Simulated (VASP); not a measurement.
**TePdS: relaxation of cell and atoms with PBEsol**

System: TePdS, a slab with vacuum.

```
CELL_PARAMETERS angstrom
3.80018 0.00000 0.00000
-1.90009 3.29106 0.00000
0.00000 0.00000 30.17986
ATOMIC_POSITIONS crystal
Pd 0.00000 0.00000 0.30128
S 0.33333 0.66667 0.34005
Te 0.66667 0.33333 0.25330
```

```
Program                : VASP 6.6.1
Task                   : relaxation of cell and atoms
Functional             : PBEsol
Potentials or basis    : VASP PAW PBE potentials, release 64 (Pd, S, Te)
Cutoff                 : 500 eV
k mesh                 : 12 × 12 × 1
Occupations            : fermi-dirac, width 0.02 eV
Spin                   : no spin polarisation
Dipole correction      : yes
Further INCAR settings : ALGO = Normal; EDIFF = 1e-07; NELMDL = -8; IBRION = 2; EDIFFG = -0.005; NSW = 80; ISIF = 3
```

```yaml
Relaxed_cell: a = 3.740 Å, b = 3.740 Å, c = 30.180 Å, α = 90.00°, β = 90.00°, γ = 120.00°
Space_group_after_relaxing_to_0.1_Å: P3m1 (No. 156)
Energy_gained_by_relaxing: 11.7 meV/atom
Ionic_steps: 8
Band_gap_on_the_k_mesh: 0.36 eV (least direct gap 0.95 eV)
```

The path:
| step | energy change (eV) | largest force (eV/Å) | pressure (GPa) | volume (Å³) |
| --- | --- | --- | --- | --- |
| 1 | 0.0000 | 0.4727 | -0.68 | 377.45 |
| 2 | -0.0049 | 0.5609 | 0.72 | 355.53 |
| 3 | -0.0347 | 0.0831 | -0.01 | 365.77 |
| 4 | -0.0347 | 0.0864 | 0.01 | 365.54 |
| 5 | -0.0350 | 0.0113 | 0.01 | 365.42 |
| 6 | -0.0350 | 0.0082 | 0.01 | 365.41 |
| 7 | -0.0350 | 0.0089 | -0.01 | 365.77 |
| 8 | -0.0350 | 0.0003 | 0.00 | 365.59 |

Final structure:
```cif
data_structure
_symmetry_space_group_name_H-M 'P 1'
_symmetry_Int_Tables_number 1
_cell_length_a 3.7400
_cell_length_b 3.7400
_cell_length_c 30.1799
_cell_angle_alpha 90.000
_cell_angle_beta 90.000
_cell_angle_gamma 120.000
_cell_volume 365.59
loop_
_atom_site_label
_atom_site_type_symbol
_atom_site_fract_x
_atom_site_fract_y
_atom_site_fract_z
_atom_site_occupancy
Pd1 Pd 0.00000 0.00000 0.30136 1
S1 S 0.33333 0.66667 0.33963 1
Te1 Te 0.66667 0.33333 0.25365 1
```

Levels at points of the mesh, in eV from the valence-band top:
```tsv
k point	band 7	band 8	band 9	band 10	band 11	band 12	band 13	band 14	band 15
(0.00, 0.00, 0.00)	-3.40	-1.87	-0.55	0.00	0.00	2.33	2.33	4.03	4.86
(0.50, 0.00, 0.00)	-3.05	-2.97	-2.44	-1.97	-1.44	1.48	1.93	4.44	5.60
```

Wall time 20 min on 1 thread of AMD EPYC 7R43 64-Core Processor (Zen 3), with other jobs on the host, peak memory 0.49 GiB.

Caveat: the relaxation moved the vacuum too, so the length across it says nothing of the material; the PAW data sets were made with another functional, which shifts forces and pressure a little; spin-orbit coupling is left out, which moves the levels of the heavy elements.
